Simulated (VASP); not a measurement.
# Au (C2/m) in VASP: single point with LDA

Aim: the single point of Au with LDA.

Everything below comes from runs of VASP 6.6.1. Logs are shortened: lines on timing, memory, paths and dates and some standing lists are left out, and cuts for length are marked.

**1. The cell of the first run**

The structure is monoclinic, space group C2/m (No. 12). The conventional cell has a = 4.566 Å, b = 3.152 Å, c = 2.773 Å, α = 90.00°, β = 119.84°, γ = 90.00°. Au (site symmetry 2/m) has 12 Au at 2.77 to 3.15 Å within 3.7 Å.

**2. Single point, LDA**

INCAR reads:

```
PREC = Accurate ; ENCUT = 540
EDIFF = 1E-6 ; ISMEAR = 0
SIGMA = 0.1 ; LREAL = False
LASPH = True ; NELM = 120
ALGO = Normal ; ISIF = 2
LWAVE = False ; LCHARG = True
GGA = CA ; LELF = True
LVHAR = True ; NBANDS = 46
GGA_COMPAT = False
```

KPOINTS reads:

```
regular mesh
0
Gamma
  7 7 16
```

POSCAR reads:

```
Au
1.0
    6.0277463154      0.0002092514     -0.0641310999
   -2.7318960858      5.3731247392      0.0641310999
   -1.4829172000      0.9095792301      2.1591283949
Au
4
Direct
    0.0000000000      0.5000000000      0.0000000000
    0.5000000000      0.5000000000      0.0000000000
    0.0000000000      0.0000000000      0.0000000000
    0.5000000000      0.0000000000      0.0000000000
```

Potentials or basis: VASP PAW LDA potentials, release 64 (Au_sv_GW).

The run is started by

```bash
> cat potpaw_LDA.64/Au_sv_GW/POTCAR > POTCAR
> mpirun -np 1 vasp_std > vasp.out
```

OUTCAR:

```text
PREC = Accurate
   ENCUT = 540
   EDIFF = 1E-6
   ISMEAR = 0
   LREAL = False
   LASPH = True
   NELM = 120
   ISIF = 2
   GGA = CA

 ion  position               nearest neighbor table
   1  0.000  0.500  0.000-   3 2.77   3 2.77   2 2.77   2 2.77   2 3.01   2 3.01   3 3.01   3 3.01
                             4 3.15   4 3.15
   2  0.500  0.500  0.000-   4 2.77   4 2.77   1 2.77   1 2.77   1 3.01   1 3.01   4 3.01   4 3.01
                             3 3.15   3 3.15
   3  0.000  0.000  0.000-   1 2.77   1 2.77   4 2.77   4 2.77   4 3.01   4 3.01   1 3.01   1 3.01
                             2 3.15   2 3.15
   4  0.500  0.000  0.000-   2 2.77   2 2.77   3 2.77   3 2.77   3 3.01   3 3.01   2 3.01   2 3.01
                             1 3.15   1 3.15

  LATTYP: Found a base centered monoclinic cell.
 ALAT       =     7.9845760583
 B/A-ratio  =     0.7894718377
 C/A-ratio  =     0.3472648669
 COS(beta)  =    -0.1254520438

  Lattice vectors:

 A1 = (   1.2489788858,  -4.4635455091,   2.0949972950)
 A2 = (   4.5448291154,   0.9097884815,   2.0949972950)
 A3 = (  -1.4829172000,   0.9095792301,   2.1591283949)

Analysis of symmetry for initial positions (statically):
=====================================================================
 Subroutine PRICEL returns following result:

  LATTYP: Found a base centered monoclinic cell.
 ALAT       =     4.5660871767
 B/A-ratio  =     0.6902625475
 C/A-ratio  =     0.6072513806
 COS(beta)  =    -0.4975643174

  Lattice vectors:

 A1 = (   0.1169691571,   1.7769831395,  -2.1270628450)
 A2 = (  -1.5309559577,  -0.9096838558,  -2.1270628450)
 A3 = (  -1.4829172000,   0.9095792301,   2.1591283949)

   4 primitive cells build up your supercell.

 Routine SETGRP: Setting up the symmetry group for a
 base centered monoclinic supercell.

 Subroutine GETGRP returns: Found  4 space group operations
 (whereof  4 operations were pure point group operations)
 out of a pool of  4 trial point group operations.

The static configuration has the point symmetry C_2h.

Analysis of symmetry for dynamics (positions and initial velocities):
=====================================================================
 Subroutine PRICEL returns following result:

  LATTYP: Found a base centered monoclinic cell.
 ALAT       =     4.5660871767
 B/A-ratio  =     0.6902625475
 C/A-ratio  =     0.6072513806
 COS(beta)  =    -0.4975643174

  Lattice vectors:

 A1 = (   0.1169691571,   1.7769831395,  -2.1270628450)
 A2 = (  -1.5309559577,  -0.9096838558,  -2.1270628450)
 A3 = (  -1.4829172000,   0.9095792301,   2.1591283949)

   4 primitive cells build up your supercell.

 Routine SETGRP: Setting up the symmetry group for a
 base centered monoclinic supercell.

 Subroutine GETGRP returns: Found  4 space group operations
 (whereof  4 operations were pure point group operations)
 out of a pool of  4 trial point group operations.

The dynamic configuration has the point symmetry C_2h.

 Subroutine INISYM returns: Found  4 space group operations
 (whereof  4 operations are pure point group operations),
 and found     4 'primitive' translations

----------------------------------------------------------------------------------------

                                     Primitive cell

  volume of cell :      17.3069

  direct lattice vectors                    reciprocal lattice vectors
     0.116969157  1.776983139 -2.127062845    -0.001698289  0.373250073 -0.158406020
    -1.530955958 -0.909683856 -2.127062845    -0.333478478 -0.167662178 -0.158406020
    -1.482917200  0.909579230  2.159128395    -0.330199005  0.202534678  0.151042838

  length of vectors
     2.774120979  2.774120979  2.772762742     0.405476225  0.405476225  0.415771112

  position of ions in fractional coordinates (direct lattice)
     0.000000000  1.000000000  0.000000000

  ion indices of the primitive-cell ions
   primitive index   ion index
                 1           1

----------------------------------------------------------------------------------------

 KPOINTS: regular mesh

Automatic generation of k-mesh.
 Grid dimensions read from file:
 generate k-points for:    7    7   16

 Generating k-lattice:

  Cartesian coordinates                     Fractional coordinates (reciprocal lattice)
     0.023819891  0.011975870  0.011314716     0.142857143 -0.000000000  0.000000000
    -0.000121306  0.026660720 -0.011314716     0.000000000  0.142857143  0.000000000
     0.000311110 -0.000190826  0.029240930     0.000000000 -0.000000000  0.062500000

  Length of vectors
     0.028962587  0.028962587  0.029243208

  Shift w.r.t. Gamma in fractional coordinates (k-lattice)
     0.000000000  0.000000000  0.000000000

 Subroutine IBZKPT returns following result:
 ===========================================

 Found    228 irreducible k-points:

 Following reciprocal coordinates:
            Coordinates               Weight
  0.000000  0.000000  0.000000      1.000000
  0.142857 -0.000000 -0.000000      4.000000
  0.285714 -0.000000 -0.000000      4.000000
  0.428571  0.000000 -0.000000      4.000000
  0.142857  0.142857 -0.000000      2.000000
  0.285714  0.142857 -0.000000      4.000000
[... 16 lines left out ...]
 -0.142857 -0.000000  0.062500      4.000000
  0.142857  0.142857  0.062500      4.000000
 [... further k-points ...]
   k-points           NKPTS =    228   k-points in BZ     NKDIM =    228   number of bands    NBANDS=     46
   number of dos      NEDOS =    301   number of ions     NIONS =      4
   total plane-waves  NPLWV =  55296
   dimension x,y,z NGX =    48 NGY =   48 NGZ =   24
   dimension x,y,z NGXF=    96 NGYF=   96 NGZF=   48
   ions per type =               4
   NGX,Y,Z   is equivalent  to a cutoff of  13.24, 13.24, 14.39 a.u.
   NGXF,Y,Z  is equivalent  to a cutoff of  26.48, 26.48, 28.78 a.u.
 SYSTEM =  unknown system
   PREC   = accura    normal or accurate (medium, high low for compatibility)
   ISTART =      0    job   : 0-new  1-cont  2-samecut
   ICHARG =      2    charge: 1-file 2-atom 10-const
   ISPIN  =      1    spin polarized calculation?
   LNONCOLLINEAR =      F non collinear calculations
   LSORBIT =      F    spin-orbit coupling
   LASPH  =      T    aspherical Exc in radial PAW
   ENCUT  =  540.0 eV  39.69 Ry    6.30 a.u.  11.42 11.42  5.25*2*pi/ulx,y,z
   NELM   =    120;   NELMIN=  2; NELMDL= -5     # of ELM steps
   EDIFF  = 0.1E-05   stopping-criterion for ELM
   LREAL  =      F    real-space projection
   EDIFFG = 0.1E-04   stopping-criterion for IOM
   NSW    =      0    number of steps for IOM
   IBRION =     -1    ionic relax: 0-MD 1-quasi-New 2-CG
   NFREE  =      0    steps in history (QN), initial steepest desc. (CG)
   ISIF   =      2    stress and relaxation
   ISYM   =      2    0-nonsym 1-usesym 2-fastsym
   POTIM  = 0.5000    time-step for ionic-motion
   TEBEG  =    0.0;   TEEND  =   0.0 temperature during run
   PSTRESS=    0.0 pullay stress
   NELECT =      76.0000    total number of electrons
   NUPDOWN=      -1.0000    fix difference up-down
   EMIN   =  10.00;   EMAX   =-10.00  energy-range for DOS
   EFERMI =   0.00;   METHOD = LEGACY
   ISMEAR =     0;   SIGMA  =   0.10  broadening in eV -4-tet -1-fermi 0-gaus
   EFERMI_NEDOS =   21; number of points for ismear=-14 and -15
   IALGO  =     38    algorithm
   IMIX   =      4    mixing-type and parameters
     AMIX     =   0.40;   BMIX     =  1.00
     AMIX_MAG =   1.60;   BMIX_MAG =  1.00
  volume/ion in A,a.u.               =      17.31       116.79
  Fermi-wavevector in a.u.,A,eV,Ry     =   1.688832  3.191431 38.805925  2.852155
  Thomas-Fermi vector in A             =   2.771068
   LORBIT       =      0    0 simple, 1 ext, 2 COOP (PROOUT), +10 PAW based schemes
   GGA     = CA    functional components
   LHFCALC =     F    Hartree Fock is set to
   AEXX    =    0.0000 exact exchange contribution
   IVDW    =     0    specifies the selected vdW correction
   LEPSILON=     F    determine dielectric tensor
   LRPA    =     F    only Hartree local field effects (RPA)
 non-spin polarized calculation
 Gauss-broadening in eV      SIGMA  =   0.10
  energy-cutoff  :      540.00
  volume of cell :       69.23
 maximum number of plane-waves:      1998
 NGX is ok and might be reduce to    48

 number of electron      76.0000009 magnetization

 Free energy of the ion-electron system (eV)
  ---------------------------------------------------
  ext. energy  EPLUGINS =         0.00000000
  ---------------------------------------------------
  free energy    TOTEN  =       -14.97206827 eV

  energy without entropy =      -14.96759879  energy(sigma->0) =      -14.96983353

 E-fermi :   8.2269     XC(G=0): -13.5405

 val. band max:        8.2246115414   @ k =  -0.4286   0.0000   0.1875
 cond. band min:       8.2497498905   @ k =  -0.2857   0.2857   0.1250
 fundamental gap:      0.0251383491
 Fermi energy:         8.2268739431

 k-point     1 :       0.0000    0.0000    0.0000
  band No.  band energies     occupation
      1     -96.9052      2.00000
      2     -96.8947      2.00000
      3     -96.8947      2.00000
      4     -96.8861      2.00000
      5     -48.6535      2.00000
      6     -48.6243      2.00000
[... 38 lines left out ...]
     45      20.1772      0.00000
     46      22.4700      0.00000

 k-point     2 :       0.1429   -0.0000   -0.0000
  band No.  band energies     occupation
      1     -96.9047      2.00000
      2     -96.8952      2.00000
      3     -96.8943      2.00000
      4     -96.8865      2.00000
      5     -48.6476      2.00000
      6     -48.6230      2.00000
[... 38 lines left out ...]
     45      20.4777      0.00000
     46      22.5078      0.00000

 k-point     3 :       0.2857   -0.0000   -0.0000
  band No.  band energies     occupation
      1     -96.9032      2.00000
      2     -96.8967      2.00000
      3     -96.8931      2.00000
      4     -96.8877      2.00000
      5     -48.6336      2.00000
      6     -48.6199      2.00000
[... 38 lines left out ...]
     45      21.3028      0.00000
     46      21.6202      0.00000

 k-point     4 :       0.4286    0.0000   -0.0000
  band No.  band energies     occupation
      1     -96.9011      2.00000
      2     -96.8988      2.00000
      3     -96.8914      2.00000
      4     -96.8895      2.00000
      5     -48.6217      2.00000
      6     -48.6179      2.00000
[... 920 lines left out ...]
     45      20.5552      0.00000
     46      22.4088      0.00000

 k-point    23 :      -0.1429   -0.0000    0.0625
  band No.  band energies     occupation
      1     -96.9045      2.00000
      2     -96.8946      2.00000
      3     -96.8943      2.00000
      4     -96.8862      2.00000
      5     -48.6489      2.00000
      6     -48.6216      2.00000
[... 38 lines left out ...]
     45      19.8660      0.00000
     46      22.7548      0.00000

 k-point    24 :       0.1429    0.1429    0.0625
  band No.  band energies     occupation
      1     -96.9033      2.00000
      2     -96.8959      2.00000
      3     -96.8933      2.00000
      4     -96.8871      2.00000
      5     -48.6353      2.00000
      6     -48.6191      2.00000
[... 38 lines left out ...]
     45      20.3601      0.00000
     46      22.4267      0.00000

 [... further k-points ...]

------------------------ aborting loop because EDIFF is reached ----------------------------------------

  FORCE on cell =-STRESS in cart. coord.  units (eV):
  Direction    XX          YY          ZZ          XY          YZ          ZX
  --------------------------------------------------------------------------------------
  -------------------------------------------------------------------------------------
  Total       -2.7644605     -2.4701020      0.2477749      0.2894489     -0.0165227      0.0269374
  in kB      -63.9797549    -57.1672209      5.7344207      6.6989096     -0.3823948      0.6234301
  external PRESSURE =     -38.4708517 kB  Pullay stress =       0.0000000 kB

 VOLUME and BASIS-vectors are now :
 -----------------------------------------------------------------------------
  energy-cutoff  :      540.00
  volume of cell :       69.23
      direct lattice vectors                 reciprocal lattice vectors
     6.027746315  0.000209251 -0.064131100     0.166739239  0.083831089  0.079203010
    -2.731896086  5.373124739  0.064131100    -0.000849145  0.186625037 -0.079203010
    -1.482917200  0.909579230  2.159128395     0.004977762 -0.003053218  0.467854878

 POSITION                                       TOTAL-FORCE (eV/Angst)
 -----------------------------------------------------------------------------------
     -1.36595      2.68656      0.03207        -0.000000      0.000000      0.000000
      1.64793      2.68667      0.00000         0.000000      0.000000     -0.000000
      0.00000      0.00000      0.00000        -0.000000     -0.000000      0.000000
      3.01387      0.00010     -0.03207         0.000000     -0.000000     -0.000000
 -----------------------------------------------------------------------------------
    total drift:                               -0.000000      0.000000      0.000000

  FREE ENERGIE OF THE ION-ELECTRON SYSTEM (eV)
  ---------------------------------------------------
  free  energy   TOTEN  =       -14.9720682694 eV

  energy  without entropy=      -14.9675987880  energy(sigma->0) =      -14.96983353
```

It took 11 min on 1 thread of Intel Xeon Platinum 8488C (Sapphire Rapids), shared host; peak memory 0.6 GiB.

Results:

* Free energy: -14.9721 eV
* Pressure: -3.8 GPa
* Band gap on the k mesh: zero (bands 38 and 39 overlap by 4.93 eV)

Stress tensor (GPa, compression positive):
```
-6.40  0.67  0.06
 0.67 -5.72 -0.04
 0.06 -0.04  0.57
```

Caveat: the stress differs along the axes, from -6 to 1 GPa; spin-orbit coupling is left out, which moves the levels of the heavy elements.

The gap in the log of VASP goes by the Fermi energy; the results here count the filled bands.